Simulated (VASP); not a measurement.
# WSe2 (Amm2) in VASP: a series of runs, part 3 of 3

VASP 6.6.1. Earlier steps stand in the parts before.

### 5 Single point, PBE+D3(BJ) (atom 1 (W) moved by -0.000 Å along [1 0 0] and -0.280 Å along [1 2 0])

File INCAR:

```
PREC = Accurate
ENCUT = 520
EDIFF = 1E-6
ISMEAR = 0
SIGMA = 0.05
LREAL = False
LASPH = True
NELM = 60
ALGO = Normal
ISIF = 2
LWAVE = False
LCHARG = True
GGA = PE
IVDW = 12
LELF = True
LVHAR = True
NBANDS = 35
```

File KPOINTS:

```
Automatic mesh
0
Gamma
  9 9 2
```

File POSCAR:

```
WSe2
1.0
    3.2790216039      0.0000000000      0.0000000000
   -1.6395108019      2.8397160085      0.0000000000
    0.0000000000      0.0000000000     12.7878979243
W Se
2 4
Direct
    0.2840326288      0.5680652575      0.2500000000
    0.6666666667      0.3333333333      0.7500000000
    0.3333333333      0.6666666667      0.6182859564
    0.6666666667      0.3333333333      0.1182859564
    0.3333333333      0.6666666667      0.8817140436
    0.6666666667      0.3333333333      0.3817140436
```

Potentials or basis: VASP PAW PBE potentials, release 64 (W_sv, Se).

Launch:

```
$ cat potpaw_PBE.64/W_sv/POTCAR potpaw_PBE.64/Se/POTCAR > POTCAR
$ mpirun -np 1 vasp_std > vasp.out
```

OUTCAR:

```text
PREC = Accurate
   ENCUT = 520
   EDIFF = 1E-6
   ISMEAR = 0
   LREAL = False
   LASPH = True
   NELM = 60
   ISIF = 2
   GGA = PE
   IVDW = 12
 IVDW          = 12

 ion  position               nearest neighbor table
   1  0.284  0.568  0.250-   4 2.44   6 2.44   4 2.44   6 2.44   4 2.75   6 2.75
   2  0.667  0.333  0.750-   3 2.53   5 2.53   3 2.53   5 2.53   3 2.53   5 2.53
   3  0.333  0.667  0.618-   2 2.53   2 2.53   2 2.53
   4  0.667  0.333  0.118-   1 2.44   1 2.44   1 2.75
   5  0.333  0.667  0.882-   2 2.53   2 2.53   2 2.53
   6  0.667  0.333  0.382-   1 2.44   1 2.44   1 2.75

  LATTYP: Found a hexagonal cell.
 ALAT       =     3.2790216039
 C/A-ratio  =     3.8999126779

  Lattice vectors:

 A1 = (   3.2790216039,   0.0000000000,   0.0000000000)
 A2 = (  -1.6395108019,   2.8397160085,   0.0000000000)
 A3 = (   0.0000000000,   0.0000000000,  12.7878979243)

Analysis of symmetry for initial positions (statically):
=====================================================================
 Subroutine PRICEL returns:
 Original cell was already a primitive cell.

 Routine SETGRP: Setting up the symmetry group for a
 hexagonal supercell.

 Subroutine GETGRP returns: Found  4 space group operations
 (whereof  2 operations were pure point group operations)
 out of a pool of 24 trial point group operations.

The static configuration has the point symmetry C_1h.
 The point group associated with its full space group is C_2v.

Analysis of symmetry for dynamics (positions and initial velocities):
=====================================================================
 Subroutine PRICEL returns:
 Original cell was already a primitive cell.

 Routine SETGRP: Setting up the symmetry group for a
 hexagonal supercell.

 Subroutine GETGRP returns: Found  4 space group operations
 (whereof  2 operations were pure point group operations)
 out of a pool of 24 trial point group operations.

The dynamic configuration has the point symmetry C_1h.
 The point group associated with its full space group is C_2v.

 Subroutine INISYM returns: Found  4 space group operations
 (whereof  2 operations are pure point group operations),
 and found     1 'primitive' translations

----------------------------------------------------------------------------------------

                                     Primitive cell

  volume of cell :     119.0744

  direct lattice vectors                    reciprocal lattice vectors
     3.279021604  0.000000000  0.000000000     0.304969018  0.176073945  0.000000000
    -1.639510802  2.839716008  0.000000000     0.000000000  0.352147890  0.000000000
     0.000000000  0.000000000 12.787897924     0.000000000  0.000000000  0.078198935

  length of vectors
     3.279021604  3.279021604 12.787897924     0.352147890  0.352147890  0.078198935

  position of ions in fractional coordinates (direct lattice)
     0.284032629  0.568065258  0.250000000
     0.666666667  0.333333333  0.750000000
     0.333333333  0.666666667  0.618285956
     0.666666667  0.333333333  0.118285956
     0.333333333  0.666666667  0.881714044
     0.666666667  0.333333333  0.381714044

  ion indices of the primitive-cell ions
   primitive index   ion index
                 1           1
[... 33 lines left out ...]
            Coordinates               Weight
  0.000000  0.000000  0.000000      1.000000
  0.111111 -0.000000  0.000000      4.000000
  0.000000  0.111111  0.000000      2.000000
  0.222222  0.000000  0.000000      4.000000
  0.000000  0.222222  0.000000      2.000000
  0.333333  0.000000  0.000000      4.000000
[... 16 lines left out ...]
 -0.222222 -0.444444  0.000000      4.000000
  0.444444  0.333333  0.000000      4.000000
 [... further k-points ...]
   k-points           NKPTS =     50   k-points in BZ     NKDIM =     50   number of bands    NBANDS=     35
   number of dos      NEDOS =    301   number of ions     NIONS =      6
   total plane-waves  NPLWV =  55296
   dimension x,y,z NGX =    24 NGY =   24 NGZ =   96
   dimension x,y,z NGXF=    48 NGYF=   48 NGZF=  192
   ions per type =               2   4
   NGX,Y,Z   is equivalent  to a cutoff of  12.17, 12.17, 12.48 a.u.
   NGXF,Y,Z  is equivalent  to a cutoff of  24.34, 24.34, 24.96 a.u.
 SYSTEM =  unknown system
   PREC   = accura    normal or accurate (medium, high low for compatibility)
   ISTART =      0    job   : 0-new  1-cont  2-samecut
   ICHARG =      2    charge: 1-file 2-atom 10-const
   ISPIN  =      1    spin polarized calculation?
   LNONCOLLINEAR =      F non collinear calculations
   LSORBIT =      F    spin-orbit coupling
   LASPH  =      T    aspherical Exc in radial PAW
   ENCUT  =  520.0 eV  38.22 Ry    6.18 a.u.   6.10  6.10 23.78*2*pi/ulx,y,z
   NELM   =     60;   NELMIN=  2; NELMDL= -5     # of ELM steps
   EDIFF  = 0.1E-05   stopping-criterion for ELM
   LREAL  =      F    real-space projection
   EDIFFG = 0.1E-04   stopping-criterion for IOM
   NSW    =      0    number of steps for IOM
   IBRION =     -1    ionic relax: 0-MD 1-quasi-New 2-CG
   NFREE  =      0    steps in history (QN), initial steepest desc. (CG)
   ISIF   =      2    stress and relaxation
   ISYM   =      2    0-nonsym 1-usesym 2-fastsym
   POTIM  = 0.5000    time-step for ionic-motion
   TEBEG  =    0.0;   TEEND  =   0.0 temperature during run
   PSTRESS=    0.0 pullay stress
   NELECT =      52.0000    total number of electrons
   NUPDOWN=      -1.0000    fix difference up-down
   EMIN   =  10.00;   EMAX   =-10.00  energy-range for DOS
   EFERMI =   0.00;   METHOD = LEGACY
   ISMEAR =     0;   SIGMA  =   0.05  broadening in eV -4-tet -1-fermi 0-gaus
   EFERMI_NEDOS =   21; number of points for ismear=-14 and -15
   IALGO  =     38    algorithm
   IMIX   =      4    mixing-type and parameters
     AMIX     =   0.40;   BMIX     =  1.00
     AMIX_MAG =   1.60;   BMIX_MAG =  1.00
  volume/ion in A,a.u.               =      19.85       133.93
  Fermi-wavevector in a.u.,A,eV,Ry     =   1.242043  2.347120 20.989298  1.542670
  Thomas-Fermi vector in A             =   2.376414
   LORBIT       =      0    0 simple, 1 ext, 2 COOP (PROOUT), +10 PAW based schemes
   GGA     = PE    functional components
   LHFCALC =     F    Hartree Fock is set to
   AEXX    =    0.0000 exact exchange contribution
   IVDW    =    12    specifies the selected vdW correction
   LEPSILON=     F    determine dielectric tensor
   LRPA    =     F    only Hartree local field effects (RPA)
 non-spin polarized calculation
 Gauss-broadening in eV      SIGMA  =   0.05
  energy-cutoff  :      520.00
  volume of cell :      119.07
 maximum number of plane-waves:      3246
   NGX = 13   NGY = 13   NGZ = 47

 number of electron      51.9999991 magnetization

 Free energy of the ion-electron system (eV)
  ---------------------------------------------------
  ext. energy  EPLUGINS =         0.00000000
  ---------------------------------------------------
  free energy    TOTEN  =       -42.41083446 eV

  energy without entropy =      -42.41083446  energy(sigma->0) =      -42.41083446

 E-fermi :   6.7803     XC(G=0): -10.8961

 val. band max:        6.4894047466   @ k =   0.0000   0.0000   0.0000
 cond. band min:       7.4138883631   @ k =  -0.1111   0.3333   0.0000
 fundamental gap:      0.9244836165
 Fermi energy:         6.7803115933

 k-point     1 :       0.0000    0.0000    0.0000
  band No.  band energies     occupation
      1     -67.8169      2.00000
      2     -67.7979      2.00000
      3     -32.0940      2.00000
      4     -32.0680      2.00000
      5     -31.9588      2.00000
      6     -31.9308      2.00000
[... 901 lines left out ...]
     34      11.5582      0.00000
     35      11.9324      0.00000

 [... further k-points ...]

------------------------ aborting loop because EDIFF is reached ----------------------------------------

 Edisp (eV)   -2.85330

 E8    (eV) :    -1.2727

  FORCE on cell =-STRESS in cart. coord.  units (eV):
  Direction    XX          YY          ZZ          XY          YZ          ZX
  --------------------------------------------------------------------------------------
  -------------------------------------------------------------------------------------
  Total       3.17727    -1.22982     2.83613    -0.00000     0.00000     0.00000
  in kB      42.75096   -16.54749    38.16088    -0.00000     0.00000     0.00000
  external pressure =       21.45 kB  Pullay stress =        0.00 kB

 VOLUME and BASIS-vectors are now :
 -----------------------------------------------------------------------------
  energy-cutoff  :      520.00
  volume of cell :      119.07
      direct lattice vectors                 reciprocal lattice vectors
     3.279021604  0.000000000  0.000000000     0.304969018  0.176073945  0.000000000
    -1.639510802  2.839716008  0.000000000     0.000000000  0.352147890  0.000000000
     0.000000000  0.000000000 12.787897924     0.000000000  0.000000000  0.078198935

 POSITION                                       TOTAL-FORCE (eV/Angst)
 -----------------------------------------------------------------------------------
      0.00000      1.61314      3.19697         0.000000      4.460812      0.000000
      1.63951      0.94657      9.59092        -0.000000     -0.018729      0.000000
     -0.00000      1.89314      7.90658        -0.000000     -0.013888     -0.052326
      1.63951      0.94657      1.51263        -0.000000     -2.207153     -0.813483
     -0.00000      1.89314     11.27527        -0.000000     -0.013888      0.052326
      1.63951      0.94657      4.88132        -0.000000     -2.207153      0.813483
 -----------------------------------------------------------------------------------
    total drift:                               -0.000000     -0.000030      0.000000

  FREE ENERGIE OF THE ION-ELECTRON SYSTEM (eV)
  ---------------------------------------------------
  free  energy   TOTEN  =       -45.2641297412 eV

  energy  without entropy=      -45.2641297412  energy(sigma->0) =      -45.26412974
```

OSZICAR:

```text
N       E                     dE             d eps       ncg     rms          rms(c)
DAV:   1     0.504250756247E+03    0.50425E+03   -0.27968E+04  3860   0.146E+03
DAV:   2    -0.124095274564E+02   -0.51666E+03   -0.49904E+03  4080   0.395E+02
DAV:   3    -0.436295031208E+02   -0.31220E+02   -0.30676E+02  4297   0.913E+01
DAV:   4    -0.442915618091E+02   -0.66206E+00   -0.65870E+00  4121   0.137E+01
DAV:   5    -0.442997139118E+02   -0.81521E-02   -0.81457E-02  4216   0.167E+00    0.302E+01
DAV:   6    -0.428258154302E+02    0.14739E+01   -0.61895E+00  3950   0.160E+01    0.109E+01
DAV:   7    -0.426275234171E+02    0.19829E+00   -0.32615E+00  3663   0.861E+00    0.592E+00
DAV:   8    -0.424091303969E+02    0.21839E+00   -0.50643E-01  3792   0.465E+00    0.138E+00
DAV:   9    -0.424128311224E+02   -0.37007E-02   -0.71340E-02  4140   0.130E+00    0.919E-01
DAV:  10    -0.424107376049E+02    0.20935E-02   -0.10745E-02  3878   0.692E-01    0.132E-01
DAV:  11    -0.424108340992E+02   -0.96494E-04   -0.89418E-04  4203   0.164E-01    0.461E-02
DAV:  12    -0.424108237092E+02    0.10390E-04   -0.29715E-04  3919   0.106E-01    0.897E-02
DAV:  13    -0.424108289626E+02   -0.52534E-05   -0.63872E-05  3865   0.503E-02    0.119E-02
DAV:  14    -0.424108342071E+02   -0.52446E-05   -0.54934E-06  3613   0.131E-02    0.355E-03
DAV:  15    -0.424108344589E+02   -0.25179E-06   -0.99626E-07  2591   0.587E-03
   1 F= -.45264130E+02 E0= -.45264130E+02  d E =-.346498E-18
```

Wall time 78 s (1 thread of Intel Xeon 6975P-C (Granite Rapids), shared host); peak memory 0.33 GiB.

Results:

| Quantity | Value |
| --- | --- |
| Free energy | -45.2641 eV |
| Pressure | 2.1 GPa |
| Largest force | 4.461 eV/Å |
| Band gap on the k mesh | 0.92 eV (least direct gap 1.38 eV) |
| Dispersion energy per atom | -0.476 eV |

Forces in eV/Å, atoms in the order of the input:
```
W    0.000  4.461  0.000
W    0.000 -0.019  0.000
Se   0.000 -0.014 -0.052
Se   0.000 -2.207 -0.813
Se   0.000 -0.014  0.052
Se   0.000 -2.207  0.813
```

Stress tensor (GPa, compression positive):
```
 4.28  0.00  0.00
 0.00 -1.65  0.00
 0.00  0.00  3.82
```

Levels at points of the mesh, in eV from the valence-band top:
```tsv
k point	band 23	band 24	band 25	band 26	band 27	band 28	band 29	band 30
(0.00, 0.00, 0.00)	-1.19	-0.99	-0.12	0.00	1.38	2.10	2.55	2.69
(0.00, 0.00, 0.50)	-1.46	-0.27	-0.23	-0.06	1.37	2.11	2.57	2.71
```

Caveat: the cell differs from its parent crystal (atom 1 (W) moved by -0.000 Å along [1 0 0] and -0.280 Å along [1 2 0]); the stress differs along the axes, from -2 to 4 GPa; spin-orbit coupling is left out, which moves the levels of the heavy elements; forces of over 1 eV/Å act on the atoms, so gaps and moduli don't describe the material at rest. A k mesh can miss the band edges.

### 6 Single point, PBE+D3(BJ) (atom 1 (W) moved by -0.000 Å along [1 0 0] and +0.280 Å along [1 2 0])

File INCAR:

```
  ALGO = Normal
  EDIFF = 1E-6
  ENCUT = 520
  GGA = PE
  ISIF = 2
  ISMEAR = 0
  IVDW = 12
  LASPH = True
  LCHARG = False
  LREAL = False
  LWAVE = False
  NBANDS = 35
  NELM = 60
  PREC = Accurate
  SIGMA = 0.05
```

File KPOINTS:

```
k-points
0
Gamma
  9 9 2
```

POSCAR, as its differences from that of step 5:

```diff
@@ -8,3 +8,3 @@
 Direct
-    0.2840326288      0.5680652575      0.2500000000
+    0.3826340379      0.7652680758      0.2500000000
     0.6666666667      0.3333333333      0.7500000000
```

Potentials or basis: VASP PAW PBE potentials, release 64 (W_sv, Se).

Launch:

```
$ cat potpaw_PBE.64/W_sv/POTCAR potpaw_PBE.64/Se/POTCAR > POTCAR
$ mpirun -np 1 vasp_std > vasp.out
```

OUTCAR:

```text
EDIFF = 1E-6
   ENCUT = 520
   GGA = PE
   ISIF = 2
   ISMEAR = 0
   IVDW = 12
   LASPH = True
   LREAL = False
   NELM = 60
   PREC = Accurate
 IVDW          = 12

 ion  position               nearest neighbor table
   1  0.383  0.765  0.250-   4 2.33   6 2.33   4 2.65   6 2.65   4 2.65   6 2.65
   2  0.667  0.333  0.750-   3 2.53   5 2.53   3 2.53   5 2.53   3 2.53   5 2.53
   3  0.333  0.667  0.618-   2 2.53   2 2.53   2 2.53
   4  0.667  0.333  0.118-   1 2.33   1 2.65   1 2.65
   5  0.333  0.667  0.882-   2 2.53   2 2.53   2 2.53
   6  0.667  0.333  0.382-   1 2.33   1 2.65   1 2.65

  LATTYP: Found a hexagonal cell.
 ALAT       =     3.2790216039
 C/A-ratio  =     3.8999126779

  Lattice vectors:

 A1 = (   3.2790216039,   0.0000000000,   0.0000000000)
 A2 = (  -1.6395108019,   2.8397160085,   0.0000000000)
 A3 = (   0.0000000000,   0.0000000000,  12.7878979243)

Analysis of symmetry for initial positions (statically):
=====================================================================
 Subroutine PRICEL returns:
[... 184 lines left out ...]
 cond. band min:       7.4468203813   @ k =  -0.3333   0.2222   0.0000
 fundamental gap:      1.0172764346
 Fermi energy:         6.7397884841

 k-point     1 :       0.0000    0.0000    0.0000
  band No.  band energies     occupation
      1     -67.8267      2.00000
      2     -67.7648      2.00000
      3     -32.0970      2.00000
      4     -32.0778      2.00000
      5     -31.9402      2.00000
      6     -31.9401      2.00000
[... 901 lines left out ...]
     34      11.1739      0.00000
     35      11.5173      0.00000

 [... further k-points ...]

------------------------ aborting loop because EDIFF is reached ----------------------------------------

 Edisp (eV)   -2.85344

 E8    (eV) :    -1.2728

  FORCE on cell =-STRESS in cart. coord.  units (eV):
  Direction    XX          YY          ZZ          XY          YZ          ZX
  --------------------------------------------------------------------------------------
  -------------------------------------------------------------------------------------
  Total      -0.89530     3.41774     3.61828     0.00000     0.00000     0.00000
  in kB     -12.04644    45.98665    48.68497     0.00000     0.00000     0.00000
  external pressure =       27.54 kB  Pullay stress =        0.00 kB

 VOLUME and BASIS-vectors are now :
 -----------------------------------------------------------------------------
  energy-cutoff  :      520.00
  volume of cell :      119.07
      direct lattice vectors                 reciprocal lattice vectors
     3.279021604  0.000000000  0.000000000     0.304969018  0.176073945  0.000000000
    -1.639510802  2.839716008  0.000000000     0.000000000  0.352147890  0.000000000
     0.000000000  0.000000000 12.787897924     0.000000000  0.000000000  0.078198935

 POSITION                                       TOTAL-FORCE (eV/Angst)
 -----------------------------------------------------------------------------------
      0.00000      2.17314      3.19697        -0.000000     -5.407346      0.000000
      1.63951      0.94657      9.59092         0.000000      0.015627      0.000000
     -0.00000      1.89314      7.90658         0.000000      0.019946     -0.049218
      1.63951      0.94657      1.51263         0.000000      2.675913     -1.034849
     -0.00000      1.89314     11.27527         0.000000      0.019946      0.049218
      1.63951      0.94657      4.88132         0.000000      2.675913      1.034849
 -----------------------------------------------------------------------------------
    total drift:                               -0.000000      0.000017     -0.000000

  FREE ENERGIE OF THE ION-ELECTRON SYSTEM (eV)
  ---------------------------------------------------
  free  energy   TOTEN  =       -45.1783764324 eV

  energy  without entropy=      -45.1783764324  energy(sigma->0) =      -45.17837643
```

It took 77 s on 1 thread of Intel Xeon 6975P-C (Granite Rapids), shared host; peak memory 0.33 GiB.

Results:

| Property | Result |
| --- | --- |
| Free energy | -45.1784 eV |
| Pressure | 2.8 GPa |
| Largest force | 5.407 eV/Å |
| Band gap on the k mesh | 1.02 eV (least direct gap 1.42 eV) |
| Dispersion energy per atom | -0.476 eV |

Forces on the atoms (eV/Å):
```
W    0.000 -5.407  0.000
W    0.000  0.016  0.000
Se   0.000  0.020 -0.049
Se   0.000  2.676 -1.035
Se   0.000  0.020  0.049
Se   0.000  2.676  1.035
```

Levels at points of the mesh, in eV from the valence-band top:
```csv
k point,band 24,band 25,band 26,band 27,band 28,band 29
"(0.00, 0.00, 0.00)",-0.82,-0.23,0.00,1.42,2.07,2.75
"(0.00, 0.00, 0.50)",-0.24,-0.23,-0.11,1.41,2.09,2.74
```

Caveat: the cell differs from its parent crystal (atom 1 (W) moved by -0.000 Å along [1 0 0] and +0.280 Å along [1 2 0]); the stress differs along the axes, from -1 to 5 GPa; spin-orbit coupling is left out, which moves the levels of the heavy elements; forces of over 1 eV/Å act on the atoms, so gaps and moduli don't describe the material at rest.

### 7 Summary

```csv
cell,gap on the mesh (eV),pressure (GPa),largest force (eV/Å)
"as given, atomic positions A",none,9.2,3.71
"as given, atomic positions B",none,24.8,16.79
"as given, atomic positions C",none,10.9,10.43
"as given, atomic positions D",0.92,2.1,4.46
"as given, atomic positions E",1.02,2.8,5.41
```

Alike in all rows: task single point; level PBE+D3(BJ); potentials or basis VASP PAW PBE potentials, release 64 (W_sv, Se); no spin polarisation; k mesh 9 × 9 × 2; cutoff (eV) 520; smearing gaussian 0.05 eV.

Caveats: spin-orbit coupling is left out, which moves the levels of the heavy elements; forces of over 1 eV/Å act on the atoms, so gaps and moduli don't describe the material at rest; the stress differs along the axes, from 1 to 16 GPa (at least some runs); the stress differs along the axes, from -0 to 51 GPa (at least some runs); the stress differs along the axes, from -1 to 20 GPa (at least some runs); the stress differs along the axes, from -2 to 4 GPa (at least some runs); the stress differs along the axes, from -1 to 5 GPa (at least some runs).

Absolute energies hang on the potentials; compare differences alone.

The gap in the log of VASP goes by the Fermi energy; the results here count the filled bands.